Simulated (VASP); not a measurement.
# AlInN2 (P3m1) in VASP: a series of runs, part 2 of 2

VASP 6.6.1. The steps go on from the part before.

## (3) Single point, PBEsol

This run uses another cell than the first one, of 11.80 Å³/atom.

File INCAR:

```
SYSTEM = AlInN2
  PREC = Accurate
  ENCUT = 520
  EDIFF = 1E-6
  ISMEAR = -1
  SIGMA = 0.05
  LREAL = .False.
  LASPH = .True.
  NELM = 120
  ALGO = Normal
  ISIF = 2
  LWAVE = .False.
  LCHARG = .False.
  GGA = PS
  NBANDS = 21
  GGA_COMPAT = .False.
```

File KPOINTS:

```
regular mesh
0
Gamma
  6 6 4
  0 0 0
```

File POSCAR:

```
AlInN2
1.0
    3.1138161393      0.0000000000      0.0000000000
   -1.5569080697      2.6966438794      0.0000000000
    0.0000000000      0.0000000000      5.6232566465
Al N In
1 2 1
Direct
    0.6666670000      0.3333330000      0.4398780000
    0.3333330000      0.6666670000      0.3289520000
    0.6666670000      0.3333330000      0.7678910000
    0.3333330000      0.6666670000      0.9479210000
```

Potentials or basis: VASP PAW PBE potentials, release 64 (Al, N, In_d).

The run is started by

```console
$ cat potpaw_PBE.64/Al/POTCAR potpaw_PBE.64/N/POTCAR potpaw_PBE.64/In_d/POTCAR > POTCAR
$ mpirun -np 1 vasp_std > vasp.out
```

OUTCAR:

```text
SYSTEM = AlInN2
   PREC = Accurate
   ENCUT = 520
   EDIFF = 1E-6
   ISMEAR = -1
   LREAL = .False.
   LASPH = .True.
   NELM = 120
   ISIF = 2
   GGA = PS

 ion  position               nearest neighbor table
   1  0.667  0.333  0.440-   3 1.84   2 1.90   2 1.90   2 1.90   4 3.30   4 3.30   4 3.30   4 3.38
                             4 3.38   4 3.38
   2  0.333  0.667  0.329-   1 1.90   1 1.90   1 1.90   4 2.14
   3  0.667  0.333  0.768-   1 1.84   4 2.06   4 2.06   4 2.06
   4  0.333  0.667  0.948-   3 2.06   3 2.06   3 2.06   2 2.14   1 3.30   1 3.30   1 3.30   1 3.38
                             1 3.38   1 3.38

  LATTYP: Found a hexagonal cell.
 ALAT       =     3.1138161393
 C/A-ratio  =     1.8059051643

  Lattice vectors:

 A1 = (   3.1138161393,   0.0000000000,   0.0000000000)
 A2 = (  -1.5569080697,   2.6966438794,   0.0000000000)
 A3 = (   0.0000000000,   0.0000000000,   5.6232566465)

Analysis of symmetry for initial positions (statically):
=====================================================================
 Subroutine PRICEL returns:
 Original cell was already a primitive cell.

 Routine SETGRP: Setting up the symmetry group for a
 hexagonal supercell.

 Subroutine GETGRP returns: Found  6 space group operations
 (whereof  6 operations were pure point group operations)
 out of a pool of 24 trial point group operations.

The static configuration has the point symmetry C_3v.

Analysis of symmetry for dynamics (positions and initial velocities):
=====================================================================
 Subroutine PRICEL returns:
 Original cell was already a primitive cell.

 Routine SETGRP: Setting up the symmetry group for a
 hexagonal supercell.

 Subroutine GETGRP returns: Found  6 space group operations
 (whereof  6 operations were pure point group operations)
[... 121 lines left out ...]
   EFERMI_NEDOS =   21; number of points for ismear=-14 and -15
   IALGO  =     38    algorithm
   IMIX   =      4    mixing-type and parameters
     AMIX     =   0.40;   BMIX     =  1.00
     AMIX_MAG =   1.60;   BMIX_MAG =  1.00
  volume/ion in A,a.u.               =      11.80        79.66
  Fermi-wavevector in a.u.,A,eV,Ry     =   1.341831  2.535693 24.497428  1.800510
  Thomas-Fermi vector in A             =   2.470033
   LORBIT       =      0    0 simple, 1 ext, 2 COOP (PROOUT), +10 PAW based schemes
   GGA     = PS    functional components
   LHFCALC =     F    Hartree Fock is set to
   AEXX    =    0.0000 exact exchange contribution
   IVDW    =     0    specifies the selected vdW correction
   LEPSILON=     F    determine dielectric tensor
   LRPA    =     F    only Hartree local field effects (RPA)
 non-spin polarized calculation
  energy-cutoff  :      520.00
  volume of cell :       47.22
 maximum number of plane-waves:      1282
 NGX is ok and might be reduce to    24
   NGX = 11   NGY = 11   NGZ = 21

 number of electron      26.0000002 magnetization

 Free energy of the ion-electron system (eV)
  ---------------------------------------------------
  ext. energy  EPLUGINS =         0.00000000
  ---------------------------------------------------
  free energy    TOTEN  =       -26.37166945 eV

  energy without entropy =      -26.37154844  energy(sigma->0) =      -26.37160894

 E-fermi :   8.4016     XC(G=0): -11.5216

 val. band max:        8.1161810657   @ k =   0.0000   0.0000   0.0000
 cond. band min:       8.6147389735   @ k =   0.0000   0.0000   0.0000
 fundamental gap:      0.4985579078
 Fermi energy:         8.4015976422

 k-point     1 :       0.0000    0.0000    0.0000
  band No.  band energies     occupation
      1      -8.0569      2.00000
      2      -7.1763      2.00000
      3      -5.8794      2.00000
      4      -5.8794      2.00000
      5      -5.3312      2.00000
      6      -5.3312      2.00000
[... 565 lines left out ...]
     20      18.8968      0.00000
     21      21.6458      0.00000

------------------------ aborting loop because EDIFF is reached ----------------------------------------

  FORCE on cell =-STRESS in cart. coord.  units (eV):
  Direction    XX          YY          ZZ          XY          YZ          ZX
  --------------------------------------------------------------------------------------
  -------------------------------------------------------------------------------------
  Total        6.7606076      6.7606076      0.0163579     -0.0000000      0.0000000     -0.0000000
  in kB      229.3991710    229.3991710      0.5550510     -0.0000000      0.0000000     -0.0000000
  external PRESSURE =     153.1177977 kB  Pullay stress =       0.0000000 kB

 VOLUME and BASIS-vectors are now :
 -----------------------------------------------------------------------------
  energy-cutoff  :      520.00
  volume of cell :       47.22
      direct lattice vectors                 reciprocal lattice vectors
     3.113816139  0.000000000  0.000000000     0.321149341  0.185415658  0.000000000
    -1.556908070  2.696643879  0.000000000     0.000000000  0.370831317  0.000000000
     0.000000000  0.000000000  5.623256646     0.000000000  0.000000000  0.177832893

 POSITION                                       TOTAL-FORCE (eV/Angst)
 -----------------------------------------------------------------------------------
      1.55691      0.89888      2.47355        -0.000000      0.000000      0.018443
     -0.00000      1.79776      1.84978        -0.000000     -0.000000      0.003665
      1.55691      0.89888      4.31805         0.000000     -0.000000     -0.020748
     -0.00000      1.79776      5.33040        -0.000000      0.000000     -0.001359
 -----------------------------------------------------------------------------------
    total drift:                                0.000667     -0.000385     -0.000428

  FREE ENERGIE OF THE ION-ELECTRON SYSTEM (eV)
  ---------------------------------------------------
  free  energy   TOTEN  =       -26.3716694465 eV

  energy  without entropy=      -26.3715484394  energy(sigma->0) =      -26.37160894
```

Run time: 14 s. Hardware: 1 thread of Intel Xeon 8481C, shared host; peak memory 0.17 GiB.

What came out:

```yaml
Free_energy: -26.3717 eV
Pressure: 15.3 GPa
Largest_force: 0.021 eV/Å
Band_gap_on_the_k_mesh: 0.50 eV
```

Forces on the atoms (eV/Å):
```
Al   0.000  0.000  0.018
N    0.000  0.000  0.004
N    0.000  0.000 -0.021
In   0.000  0.000 -0.001
```

Caveat: the stress differs along the axes, from 0 to 23 GPa; semilocal functionals underestimate gaps, and a narrow one can read as zero; the PAW data sets were made with another functional, which shifts forces and pressure a little; spin-orbit coupling is left out, which moves the levels of the heavy elements.

## (4) Single point, HSE06

This run uses another cell than the first one, of 11.80 Å³/atom.

File POSCAR:

```
AlInN2
1.0
    3.1138160000      0.0000000000      0.0000000000
   -1.5569080000      2.6966440000      0.0000000000
    0.0000000000      0.0000000000      5.6232570000
Al N In
1 2 1
Direct
    0.6666670000      0.3333330000      0.4398780000
    0.3333330000      0.6666670000      0.3289520000
    0.6666670000      0.3333330000      0.7678910000
    0.3333330000      0.6666670000      0.9479210000
```

File INCAR.step1:

```
ALGO = Normal
EDIFF = 1E-5
ENCUT = 520
GGA = PE
GGA_COMPAT = False
ISIF = 2
ISMEAR = -1
LASPH = True
LCHARG = False
LREAL = False
LWAVE = True
NBANDS = 21
NELM = 120
PREC = Accurate
SIGMA = 0.05
```

File INCAR.step2:

```
ALGO = Normal
EDIFF = 1E-6
ENCUT = 520
GGA = PE
GGA_COMPAT = False
HFSCREEN = 0.2079
ISIF = 2
ISMEAR = -1
ISTART = 1
LASPH = True
LCHARG = False
LHFCALC = True
LREAL = False
LWAVE = False
NBANDS = 21
NELM = 120
PREC = Accurate
PRECFOCK = Normal
SIGMA = 0.05
```

File KPOINTS:

```
k-points
0
Gamma
  4 4 2
```

The run is started by

```console
$ cat potpaw_PBE.64/Al/POTCAR potpaw_PBE.64/N/POTCAR potpaw_PBE.64/In_d/POTCAR > POTCAR
$ cp INCAR.step1 INCAR
$ mpirun -np 1 vasp_std > vasp.out
$ cp INCAR.step2 INCAR
$ mpirun -np 1 vasp_std > vasp.out
```

Wall time 8.3 min (1 thread of Intel Xeon 8481C, shared host); peak memory 0.28 GiB.

The run converged. Its results:

| Item | Value |
| --- | --- |
| Free energy | -29.5236 eV |
| Pressure | 15.0 GPa |
| Largest force | 0.229 eV/Å |
| Band gap on the k mesh | 1.67 eV |

Forces in eV/Å, atoms in the order of the input:
```
Al   0.000  0.000  0.170
N    0.000  0.000 -0.020
N    0.000  0.000  0.079
In   0.000  0.000 -0.229
```

Stress tensor (GPa, compression positive):
```
23.73  0.00  0.00
 0.00 23.73  0.00
 0.00  0.00 -2.55
```

Levels at points of the mesh, in eV from the valence-band top:
| k point | band 9 | band 10 | band 11 | band 12 | band 13 | band 14 | band 15 | band 16 | band 17 | band 18 |
| --- | --- | --- | --- | --- | --- | --- | --- | --- | --- | --- |
| (0.00, 0.00, 0.00) | -2.01 | -2.01 | -1.59 | 0.00 | 0.00 | 1.67 | 6.71 | 8.96 | 11.87 | 12.07 |
| (0.50, 0.00, 0.00) | -5.62 | -4.83 | -3.26 | -3.19 | -1.10 | 4.82 | 5.97 | 6.53 | 10.59 | 10.74 |
| (0.00, 0.00, 0.50) | -4.65 | -1.93 | -1.93 | -0.09 | -0.09 | 4.03 | 5.87 | 8.72 | 10.66 | 12.00 |
| (0.50, 0.00, 0.50) | -6.68 | -3.33 | -2.91 | -2.64 | -1.49 | 4.17 | 4.46 | 8.31 | 9.74 | 10.56 |

Caveat: the k points lie up to 0.58 Å⁻¹ apart; the PAW data sets were made with another functional, which shifts forces and pressure a little; spin-orbit coupling is left out, which moves the levels of the heavy elements.

## (5) Overview

| level | cell | k mesh | grid for exact exchange (PRECFOCK) | share of exact exchange | screening parameter | gap on the mesh (eV) | pressure (GPa) | largest force (eV/Å) |
| --- | --- | --- | --- | --- | --- | --- | --- | --- |
| PBEsol | a = 3.114, b = 3.114, c = 5.576 Å, angles 90.0, 90.0, 120.0°, 4 atoms, atomic positions A | 6 × 6 × 4 | - | - | - | 1.07 | 27.6 | 4.30 |
| PBEsol | a = 3.114, b = 3.114, c = 5.623 Å, angles 90.0, 90.0, 120.0°, 4 atoms, atomic positions B | 6 × 6 × 4 | - | - | - | 0.50 | 15.3 | 0.02 |
| HSE06 | a = 3.114, b = 3.114, c = 5.623 Å, angles 90.0, 90.0, 120.0°, 4 atoms, atomic positions B | 4 × 4 × 2 | Normal | 0.25 | 0.2079 1/Å | 1.67 | 15.0 | 0.23 |

Alike in all rows: task single point; potentials or basis VASP PAW PBE potentials, release 64 (Al, N, In_d); no spin polarisation; cutoff (eV) 520; smearing fermi-dirac 0.05 eV.

Caveats: some runs use coarse meshes; the PAW data sets were made with another functional, which shifts forces and pressure a little; spin-orbit coupling is left out, which moves the levels of the heavy elements; the stress differs along the axes, from -1 to 42 GPa (at least some runs); the stress differs along the axes, from 0 to 23 GPa (at least some runs); semilocal functionals underestimate gaps, and a narrow one can read as zero (at least some runs).

Total energies depend on the potentials used, so only differences within one code and one set of settings carry meaning.
